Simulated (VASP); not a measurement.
Input of a VASP 6.6.1 run:

Contents of INCAR:

```
  ALGO = Normal
  DIPOL = 0.5 0.5 0.500
  EDIFF = 1E-6
  ENCUT = 520
  GGA = PE
  GGA_COMPAT = F
  IDIPOL = 3
  ISIF = 2
  ISMEAR = 0
  LASPH = T
  LCHARG = T
  LDIPOL = T
  LELF = T
  LREAL = F
  LVACPOTAV = T
  LVHAR = T
  LWAVE = F
  NBANDS = 11
  NELM = 120
  NELMDL = -8
  PREC = Accurate
  SIGMA = 0.02
```

KPOINTS

```
k-points
0
Gamma
  12 12 1
```

Contents of POSCAR:

```
BN
1.0
    2.4690000000      0.0000000000      0.0000000000
   -1.2345000000      2.1382167219      0.0000000000
    0.0000000000      0.0000000000     28.0000000000
B N
1 1
Direct
    0.3333333333      0.6666666667      0.5127500000
    0.6666666667      0.3333333333      0.4872500000
```

Potentials or basis: VASP PAW PBE potentials, release 64 (B, N).

Command:

```console
$ cat potpaw_PBE.64/B/POTCAR potpaw_PBE.64/N/POTCAR > POTCAR
$ mpirun -np 1 vasp_std > vasp.out
```

Q: Predict the largest force.

A: 9.717 eV/Å.

Q: Estimate the band gap on the k mesh.

A: Zero (bands 4 and 5 overlap by 0.21 eV).

Forces on the atoms (eV/Å):
```
B    0.000  0.000 -9.717
N    0.000  0.000  9.717
```

The PBE single point behind this (2 atoms in its input) took 89 s on one MPI rank of Intel Xeon 8259CL. The host was shared with other jobs, which can slow a run.
